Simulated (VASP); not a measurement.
# Si8O15 (a cell with a defect) (vacancy hop of O) in VASP: notebook

Runs on Si8O15 (a cell with a defect) (vacancy hop of O). Level: PBE. Tasks: single point.

Everything below comes from runs of VASP 6.6.1. Logs are shortened: lines on timing, memory, paths and dates and some standing lists are left out, and cuts for length are marked.

## 1. The cell of the first run

The cell holds a defect, 23 atoms: a = 8.726 Å, b = 8.726 Å, c = 7.186 Å, α = 65.69°, β = 65.69°, γ = 48.63°.

## 2. Single point, PBE

INCAR

```
ALGO = Normal
EDIFF = 1E-6
ENCUT = 520
GGA = PE
GGA_COMPAT = F
ISIF = 2
ISMEAR = -1
LASPH = T
LCHARG = F
LREAL = F
LWAVE = F
NBANDS = 78
NELM = 120
PREC = Accurate
SIGMA = 0.01
```

KPOINTS

```
k-points
0
Gamma
  1 1 1
```

POSCAR

```
Si8O15
1.0
    0.0000000000      5.0813926900      7.0944098900
    5.0813926900      0.0000000000      7.0944098900
    5.0813926900      5.0813926900      0.0000000000
Si O
8 15
Direct
    0.2501027396      0.2439174273      0.4871896410
    0.7335522846      0.7599240317      1.0065493964
    0.1217163723      0.6302666770      0.1064347964
    0.6068298359      0.1430979946      0.6219878064
    0.3921669933      0.8290588109      0.4203801512
    0.8717627962      0.3810556109      0.8733930013
    0.0068477960     -0.0150776745      0.2670407573
    0.4914487554      0.5357922484      0.7131704553
    0.0413962481      0.2939581878      0.6651797368
    0.5630087467      0.7467273908      0.2085263676
    0.6139710126      0.3168326310      0.6436093067
    1.1313547447      0.7730696625      0.1856093243
    0.3871233954      0.2667901445      0.5581770643
    0.8846213553      0.7610663677      1.0815051363
    0.1618126499      0.9467127080      0.3786803082
    0.6424484563      0.4937025131      0.8359816308
   -0.0664856094      0.1890840234      0.0761901630
    0.3865996077      0.0054826555      0.4591836131
    0.8702885289      0.5564368985      0.9054857324
    0.2744451967      0.5868944997      0.8789108792
    0.8004737431      0.0193668572      0.4415983513
    0.1890838775      0.4079562872      0.2675568132
    0.6162176895      0.9756340199      0.8392121246
```

Potentials or basis: VASP PAW PBE potentials, release 64 (Si, O).

Launch:

```
$ cat potpaw_PBE.64/Si/POTCAR potpaw_PBE.64/O/POTCAR > POTCAR
$ mpirun -np 1 vasp_gam > vasp.out
```

OUTCAR:

```text
EDIFF = 1E-6
   ENCUT = 520
   GGA = PE
   ISIF = 2
   ISMEAR = -1
   LASPH = T
   LREAL = F
   NELM = 120
   PREC = Accurate

 ion  position               nearest neighbor table
   1  0.250  0.244  0.487-  13 1.62   9 1.62  22 1.63  18 1.63   4 3.09   5 3.14
   2  0.734  0.760  0.007-  14 1.62  23 1.62  10 1.63  19 1.63   3 3.09   6 3.11   5 3.14
   3  0.122  0.630  0.106-  14 1.62  20 1.63  12 1.63  22 1.63   2 3.09   7 3.13
   4  0.607  0.143  0.622-  13 1.62  21 1.62  23 1.63  11 1.63   1 3.09   7 3.13
   5  0.392  0.829  0.420-  10 1.63  18 1.64  15 1.64   8 2.42   1 3.14   2 3.14
   6  0.872  0.381  0.873-   9 1.62  19 1.63  17 1.63  16 1.63   2 3.11
   7  0.007  0.985  0.267-  21 1.63  12 1.63  15 1.63  17 1.63   4 3.13   3 3.13
   8  0.491  0.536  0.713-  20 1.63  11 1.64  16 1.64   5 2.42
   9  0.041  0.294  0.665-   6 1.62   1 1.62
  10  0.563  0.747  0.209-   2 1.63   5 1.63
  11  0.614  0.317  0.644-   4 1.63   8 1.64
  12  0.131  0.773  0.186-   3 1.63   7 1.63
  13  0.387  0.267  0.558-   1 1.62   4 1.62
  14  0.885  0.761  0.082-   3 1.62   2 1.62
  15  0.162  0.947  0.379-   7 1.63   5 1.64
  16  0.642  0.494  0.836-   6 1.63   8 1.64
  17  0.934  0.189  0.076-   6 1.63   7 1.63
  18  0.387  0.005  0.459-   1 1.63   5 1.64
  19  0.870  0.556  0.905-   2 1.63   6 1.63
  20  0.274  0.587  0.879-   3 1.63   8 1.63
  21  0.800  0.019  0.442-   4 1.62   7 1.63
  22  0.189  0.408  0.268-   1 1.63   3 1.63
  23  0.616  0.976  0.839-   2 1.62   4 1.63

  LATTYP: Found a body centered tetragonal cell.
 ALAT       =     7.1861744579
 C/A-ratio  =     1.9744608015

  Lattice vectors:

 A1 = (  -5.0813926900,   0.0000000000,   7.0944098900)
 A2 = (   5.0813926900,   0.0000000000,   7.0944098900)
 A3 = (   0.0000000000,   5.0813926900,  -7.0944098900)

Analysis of symmetry for initial positions (statically):
=====================================================================
 Subroutine PRICEL returns:
 Original cell was already a primitive cell.

 Routine SETGRP: Setting up the symmetry group for a
 body centered tetragonal supercell.

 Subroutine GETGRP returns: Found  1 space group operations
 (whereof  1 operations were pure point group operations)
 out of a pool of 16 trial point group operations.

The static configuration has the point symmetry C_1 .

Analysis of symmetry for dynamics (positions and initial velocities):
=====================================================================
 Subroutine PRICEL returns:
 Original cell was already a primitive cell.
[... 131 lines left out ...]
   NFREE  =      0    steps in history (QN), initial steepest desc. (CG)
   ISIF   =      2    stress and relaxation
   ISYM   =      2    0-nonsym 1-usesym 2-fastsym
   POTIM  = 0.5000    time-step for ionic-motion
   TEBEG  =    0.0;   TEEND  =   0.0 temperature during run
   PSTRESS=    0.0 pullay stress
   NELECT =     122.0000    total number of electrons
   NUPDOWN=      -1.0000    fix difference up-down
   EMIN   =  10.00;   EMAX   =-10.00  energy-range for DOS
   EFERMI =   0.00;   METHOD = LEGACY
   ISMEAR =    -1;   SIGMA  =   0.01  broadening in eV -4-tet -1-fermi 0-gaus
   EFERMI_NEDOS =   21; number of points for ismear=-14 and -15
   IALGO  =     38    algorithm
   IMIX   =      4    mixing-type and parameters
     AMIX     =   0.40;   BMIX     =  1.00
     AMIX_MAG =   1.60;   BMIX_MAG =  1.00
  volume/ion in A,a.u.               =      15.93       107.49
  Fermi-wavevector in a.u.,A,eV,Ry     =   1.134726  2.144320 17.518891  1.287602
  Thomas-Fermi vector in A             =   2.271430
   LORBIT       =      0    0 simple, 1 ext, 2 COOP (PROOUT), +10 PAW based schemes
   GGA     = PE    functional components
   LHFCALC =     F    Hartree Fock is set to
   AEXX    =    0.0000 exact exchange contribution
   IVDW    =     0    specifies the selected vdW correction
   LEPSILON=     F    determine dielectric tensor
   LRPA    =     F    only Hartree local field effects (RPA)
 non-spin polarized calculation
  energy-cutoff  :      520.00
  volume of cell :      366.36
 maximum number of plane-waves:      4932
 NGX is ok and might be reduce to    70
   NGX = 33   NGY = 33   NGZ = 27

 number of electron     122.0000004 magnetization

 Free energy of the ion-electron system (eV)
  ---------------------------------------------------
  ext. energy  EPLUGINS =         0.00000000
  ---------------------------------------------------
  free energy    TOTEN  =      -180.08868022 eV

  energy without entropy =     -180.08868022  energy(sigma->0) =     -180.08868022

 E-fermi :   0.0863     XC(G=0):  -7.9547

 val. band max:       -0.1900183586   @ k =   0.0000   0.0000   0.0000
 cond. band min:       5.4502064234   @ k =   0.0000   0.0000   0.0000
 fundamental gap:      5.6402247819
 Fermi energy:         0.0863416118

 k-point     1 :       0.0000    0.0000    0.0000
  band No.  band energies     occupation
      1     -19.6039      2.00000
      2     -18.8325      2.00000
      3     -18.8075      2.00000
      4     -18.7832      2.00000
      5     -18.7727      2.00000
      6     -18.7136      2.00000
[... 65 lines left out ...]
     72       8.8738      0.00000
     73       8.9841      0.00000
 [bands above 73 left out]

------------------------ aborting loop because EDIFF is reached ----------------------------------------

  FORCE on cell =-STRESS in cart. coord.  units (eV):
  Direction    XX          YY          ZZ          XY          YZ          ZX
  --------------------------------------------------------------------------------------
  -------------------------------------------------------------------------------------
  Total        0.0847741     -4.3705837     -0.4735050      0.5686220      3.6237545     -1.4459674
  in kB        0.3707337    -19.1134126     -2.0707295      2.4866945     15.8473833     -6.3234968
  external PRESSURE =      -6.9378028 kB  Pullay stress =       0.0000000 kB

 VOLUME and BASIS-vectors are now :
 -----------------------------------------------------------------------------
  energy-cutoff  :      520.00
  volume of cell :      366.36
      direct lattice vectors                 reciprocal lattice vectors
     0.000000000  5.081392690  7.094409890    -0.098398221  0.098398221  0.070478025
     5.081392690  0.000000000  7.094409890     0.098398221 -0.098398221  0.070478025
     5.081392690  5.081392690  0.000000000     0.098398221  0.098398221 -0.070478025

 POSITION                                       TOTAL-FORCE (eV/Angst)
 -----------------------------------------------------------------------------------
      3.71504      3.74647      3.50478         0.006820     -0.009715      0.000779
      3.89475      3.76075     10.59533         0.009043     -0.008989     -0.000343
      3.74347      1.15933      5.33488        -0.016935     -0.002884      0.007060
      3.88770      6.24410      5.32030        -0.004433      0.007958      0.000572
      6.34889      4.12887      8.66388        -0.002732      0.045335     -0.035874
      6.37435      8.86782      8.88801        -0.002728      0.017179     -0.010640
[... 15 lines left out ...]
      3.43255      2.32037      4.23565         0.010848      0.001253      0.004103
      9.22195      7.39561     11.29325        -0.003976      0.002238      0.011064
 -----------------------------------------------------------------------------------
    total drift:                                0.000900     -0.000316     -0.000618

  FREE ENERGIE OF THE ION-ELECTRON SYSTEM (eV)
  ---------------------------------------------------
  free  energy   TOTEN  =      -180.0886802187 eV

  energy  without entropy=     -180.0886802187  energy(sigma->0) =     -180.08868022
```

stdout:

```text
POSCAR found type information on POSCAR SiO
 POSCAR found :  2 types and      23 ions
 scaLAPACK will be used
 -----------------------------------------------------------------------------
|                                                                             |
|                                                                             |
|     You have a (more or less) 'large supercell' and for larger cells it     |
|     might be more efficient to use real-space projection operators.         |
|     Therefore, try LREAL= Auto in the INCAR file.                           |
|     Mind: For very accurate calculation, you might also keep the            |
|     reciprocal projection scheme (i.e. LREAL=.FALSE.).                      |
|                                                                             |
 -----------------------------------------------------------------------------

 LDA part: xc-table for (Slater+PW92), standard interpolation
 POSCAR, INCAR and KPOINTS ok, starting setup
 FFT: planning ... GRIDC
 FFT: planning ... GRID_SOFT
 FFT: planning ... GRID
 WAVECAR not read
 entering main loop
```

It took 80 s on 1 thread of Intel Xeon Platinum 8488C (Sapphire Rapids), shared host; peak memory 0.52 GiB.

What came out:

```yaml
Free_energy: -180.0887 eV
Pressure: -0.7 GPa
Largest_force: 0.058 eV/Å
Band_gap_on_the_k_mesh: 5.64 eV
```

Forces in eV/Å, atoms in the order of the input:
```
Si   0.007 -0.010  0.001
Si   0.009 -0.009  0.000
Si  -0.017 -0.003  0.007
Si  -0.004  0.008  0.001
Si  -0.003  0.045 -0.036
Si  -0.003  0.017 -0.011
Si   0.003 -0.014  0.005
Si  -0.008 -0.039  0.023
O    0.004  0.006  0.015
O   -0.002  0.000  0.010
O   -0.002 -0.008 -0.009
O    0.007 -0.012 -0.009
O   -0.011 -0.005 -0.015
O   -0.011 -0.002 -0.005
O   -0.008 -0.004 -0.001
O   -0.008  0.009  0.008
O   -0.008  0.005 -0.002
O    0.006 -0.001  0.001
O    0.004 -0.006 -0.008
O    0.022  0.011  0.001
O    0.015  0.005  0.010
O    0.011  0.001  0.004
O   -0.004  0.002  0.011
```

Stress tensor (GPa, compression positive):
```
 0.04  0.25 -0.63
 0.25 -1.91  1.58
-0.63  1.58 -0.21
```

Caveat: the k points lie up to 0.98 Å⁻¹ apart.

## 3. Single point, PBE

INCAR

```
ALGO = Normal ; EDIFF = 1E-6
ENCUT = 520 ; GGA = PE
GGA_COMPAT = F ; ISIF = 2
ISMEAR = -1 ; LASPH = T
LCHARG = T ; LELF = T
LREAL = F ; LVHAR = T
LWAVE = F ; NBANDS = 78
NELM = 120 ; PREC = Accurate
SIGMA = 0.01
```

KPOINTS is that of step 2.

POSCAR

```
Si8O15
1.0
    0.0000000000      5.0813926900      7.0944098900
    5.0813926900      0.0000000000      7.0944098900
    5.0813926900      5.0813926900      0.0000000000
Si O
8 15
Direct
    0.2414924781      0.2563351631      0.4777251639
    0.7260328701      0.7698791298      0.9926723033
    0.1067019028      0.6470969686      0.1210075626
    0.6260820822      0.1283953162      0.6044413831
    0.3326028192      0.8880570973      0.3621034892
    0.8862303322      0.3697585515      0.8774824325
    0.0395825492     -0.0129586229      0.2627013346
    0.4925451364      0.5024960421      0.7424969257
    0.0606837892      0.3670094177      0.6709875354
    0.4984076711      0.8880086448      0.1450606420
    0.5247988984      0.2964569986      0.7409386409
    1.0786212051      0.7771266126      0.2574507940
    0.4587351134      0.1965353882      0.4877703188
    0.8867307098      0.7635205434      1.0609489135
    0.4556330613      0.6563232398      0.5130947950
    0.6950114668      0.4300647248      0.8047060441
   -0.0021412956      0.1412522642      0.0322457269
    0.2629287271      0.0540927518      0.4845802682
    0.8053404959      0.5383596776      1.0018293418
    0.2839744371      0.6283526614      0.9117485168
    0.8275208147      0.1106874815      0.4332615772
    0.1785321861      0.4160206787      0.2577327489
    0.7017588951      0.9011882501      0.7555561776
```

Potentials or basis: VASP PAW PBE potentials, release 64 (Si, O).

Launch:

```
$ cat potpaw_PBE.64/Si/POTCAR potpaw_PBE.64/O/POTCAR > POTCAR
$ mpirun -np 1 vasp_gam > vasp.out
```

It took 1.7 min on 1 thread of Intel Xeon Platinum 8488C (Sapphire Rapids), shared host; peak memory 0.52 GiB.

The run converged. Its results:

* Free energy: -180.0886 eV
* Pressure: -0.6 GPa
* Largest force: 0.065 eV/Å
* Band gap on the k mesh: 5.64 eV

Forces on the atoms (eV/Å):
```
Si  -0.004 -0.001  0.007
Si   0.008  0.000  0.000
Si   0.003 -0.016  0.006
Si  -0.008 -0.014 -0.003
Si  -0.001 -0.048 -0.032
Si  -0.002 -0.003 -0.003
Si   0.000  0.054  0.036
Si   0.004  0.016  0.006
O   -0.007  0.001 -0.004
O   -0.003  0.001 -0.013
O   -0.006 -0.004  0.005
O   -0.001  0.002  0.010
O    0.010  0.004 -0.004
O   -0.012  0.001 -0.004
O    0.009 -0.008 -0.002
O    0.004  0.000  0.001
O    0.009  0.008  0.000
O   -0.006 -0.007 -0.002
O   -0.003 -0.008  0.005
O   -0.004  0.007 -0.009
O   -0.005  0.007  0.000
O    0.007  0.004  0.002
O    0.005  0.001  0.000
```

Stress tensor (GPa, compression positive):
```
 0.08 -0.24 -0.62
-0.24 -1.85 -1.57
-0.62 -1.57 -0.14
```

Levels at points of the mesh, in eV from the valence-band top:
| k point | band 57 | band 58 | band 59 | band 60 | band 61 | band 62 | band 63 | band 64 | band 65 | band 66 |
| --- | --- | --- | --- | --- | --- | --- | --- | --- | --- | --- |
| (0.00, 0.00, 0.00) | -0.84 | -0.74 | -0.44 | -0.35 | 0.00 | 5.64 | 6.38 | 6.57 | 7.70 | 8.49 |

Caveat: the k points lie up to 0.98 Å⁻¹ apart.
